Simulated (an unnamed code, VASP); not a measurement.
## MnPb3O8 in VASP and in the unnamed code

POSCAR

```
MnPb3O8
1.0
    4.9568000000      0.0000000000      0.0000000000
    0.0000000000      4.9568000000      0.0000000000
    0.0000000000      0.0000000000      6.7732000000
Pb Mn O
3 1 8
Direct
    0.0000000000      0.0000000000      0.0000000000
    0.5000000000      0.5000000000      0.2500000000
    0.5000000000      0.5000000000      0.7500000000
    0.0000000000      0.0000000000      0.5000000000
    0.3090000000      0.3090000000      0.0000000000
    0.3090000000      0.3090000000      0.5000000000
    0.1910000000      0.8090000000      0.2500000000
    0.1910000000      0.8090000000      0.7500000000
    0.6910000000      0.6910000000      0.0000000000
    0.6910000000      0.6910000000      0.5000000000
    0.8090000000      0.1910000000      0.2500000000
    0.8090000000      0.1910000000      0.7500000000
```

Contents of INCAR.step1:

```
ALGO     = Normal         # electronic algorithm
EDIFF    = 1E-4           # SCF threshold, eV
ENCUT    = 520            # plane-wave cutoff, eV
GGA      = PE             # functional
ISMEAR   = 0              # smearing method
ISPIN    = 2              # spin polarisation
LASPH    = True           # aspherical terms in the spheres
LCHARG   = False          # write CHGCAR
LMAXMIX  = 4              # l up to which the mixer works
LREAL    = False          # projectors in reciprocal space
LWAVE    = True           # write WAVECAR
MAGMOM   = 0 0 0 4.5 0 0 0 0 0 0 0 0 # initial moments
NBANDS   = 68             # bands
NELM     = 150            # most SCF steps
PREC     = Accurate       # precision mode
SIGMA    = 0.05           # smearing width, eV
```

Contents of INCAR.step2:

```
ALGO     = Normal         # electronic algorithm
EDIFF    = 1E-6           # SCF threshold, eV
ENCUT    = 520            # plane-wave cutoff, eV
ISIF     = 2              # what is computed and relaxed
ISMEAR   = 0              # smearing method
ISPIN    = 2              # spin polarisation
ISTART   = 1            
LASPH    = True           # aspherical terms in the spheres
LCHARG   = False          # write CHGCAR
LMAXMIX  = 4              # l up to which the mixer works
LMIXTAU  = True         
LORBIT   = 11             # projections on sites
LREAL    = False          # projectors in reciprocal space
LWAVE    = False          # write WAVECAR
MAGMOM   = 0 0 0 4.5 0 0 0 0 0 0 0 0 # initial moments
METAGGA  = R2SCAN         # meta-GGA
NBANDS   = 68             # bands
NELM     = 150            # most SCF steps
PREC     = Accurate       # precision mode
SIGMA    = 0.05           # smearing width, eV
```

Contents of KPOINTS:

```
k-points
0
Gamma
  3 3 2
```

Input for the unnamed code:

```yaml
crystal:
  lattice:
    - [4.9568, 0.0, 0.0]
    - [0.0, 4.9568, 0.0]
    - [0.0, 0.0, 6.7732]
  atoms:
    - { symbol: Pb, position: [0.0, 0.0, 0.0] }
    - { symbol: Mn, position: [0.0, 0.0, 0.5], spin: 4.5 }
    - { symbol: Pb, position: [0.5, 0.5, 0.25] }
    - { symbol: Pb, position: [0.5, 0.5, 0.75] }
    - { symbol: O, position: [0.309, 0.309, 0.0] }
    - { symbol: O, position: [0.309, 0.309, 0.5] }
    - { symbol: O, position: [0.191, 0.809, 0.25] }
    - { symbol: O, position: [0.191, 0.809, 0.75] }
    - { symbol: O, position: [0.691, 0.691, 0.0] }
    - { symbol: O, position: [0.691, 0.691, 0.5] }
    - { symbol: O, position: [0.809, 0.191, 0.25] }
    - { symbol: O, position: [0.809, 0.191, 0.75] }
magnetization:
  spin_polarized: true
hamiltonian:
  xc: r2scan
  pseudopotentials: { kind: paw }
basis:
  ecutwfc: 500
kpoints:
  mp_grid: { grid: [3, 3, 2] }
scf:
  occupations: { method: gaussian, width: 0.05 }
  lower_state_search: "off"
output:
  forces: true
  stress: true
  write_density: true
  write_potential: true
  elf: true
  volumetric_format: npy
```

Alike in both runs: task single point; functional r2SCAN; k mesh 3 × 3 × 2; occupations gaussian, width 0.05 eV; collinear spin.

```csv
,VASP,unnamed code
version,VASP 6.6.1,unnamed code
potentials or method,"VASP PAW PBE potentials, release 64 (Pb_d, Mn_pv, O)","PAW, plane waves, scalar-relativistic"
plane-wave cutoff (eV),520,500
valence electrons in the cell,103,105
```

```csv
,VASP,unnamed code,unnamed code less VASP
pressure (GPa),-7.1,-8.1,-0.94
rms of the force components (eV/Å),0.848,0.849,+0.0010
net moment per atom (μB),0.25,0.25,-0.002
size of the moment on the site where the two differ most (μB),3.56,3.29,-0.263
```

VASP's potentials were made for PBE, not for r2SCAN. Site moments also hang on the region over which each program counts them. VASP's potentials hold 103 valence electrons a cell and the unnamed code's 105, so a difference there can come from the potentials and not from the codes. The unnamed code's warnings: stability check not made.

The k mesh is coarse, so the values compare programs but aren't converged. Neither program's run includes spin-orbit coupling.

Time and hardware:

- unnamed code: 44 s of wall time on 4 threads of an AMD EPYC 7R43 (Zen 3), started by `dft run input.yaml --threads 4 --pin off --max-ram 9216MiB --backend cpu --events-out ev --progress --plain --runs-dir out`.

Each run was timed once on a host shared with other jobs, which can slow it. A run may also have computed things that aren't shown. The unnamed code was a development build. These times show the scale of the cost.
